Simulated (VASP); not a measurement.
Here is a VASP 6.6.1 calculation.

The input INCAR:

```
PREC = Accurate
ENCUT = 520
EDIFF = 1E-6
ISMEAR = 0
SIGMA = 0.05
LREAL = False
LASPH = True
NELM = 120
ALGO = Normal
ISIF = 2
LWAVE = False
LCHARG = False
LDIPOL = True
IDIPOL = 3
DIPOL = 0.5 0.5 0.500
GGA = PE
IVDW = 12
NBANDS = 18
GGA_COMPAT = False
NELMDL = -8
```

File KPOINTS:

```
regular mesh
0
Gamma
  12 12 1
```

The input POSCAR:

```
HfO2
1.0
    3.1079211287      0.0000000000      0.0000000000
   -1.5539605644      2.6915386504      0.0000000000
    0.0000000000      0.0000000000     20.8949788703
Hf O
1 2
Direct
    0.0000000000      0.0000000000      0.5000000935
    0.3333333333      0.6666666667      0.5557878508
    0.3333333333      0.6666666667      0.4442120557
```

Potentials or basis: VASP PAW PBE potentials, release 64 (Hf_pv, O).

Command:

```bash
$ cat potpaw_PBE.64/Hf_pv/POTCAR potpaw_PBE.64/O/POTCAR > POTCAR
$ mpirun -np 1 vasp_std > vasp.out
```

Task: What does it give for the largest force?

Result: 0.145 eV/Å.

Task: Predict the band gap on the k mesh.

Result: 2.02 eV (least direct gap 2.13 eV).

Forces on the atoms (eV/Å):
```
Hf   0.000  0.000  0.000
O    0.000  0.000 -0.145
O    0.000  0.000  0.145
```

Caveat: spin-orbit coupling is left out, which moves the levels of the heavy elements.

The PBE+D3(BJ) single point behind this (3 atoms in its input) took 89 s of wall time on one MPI rank of Intel Xeon 8481C. The host was shared, so the time is rough.
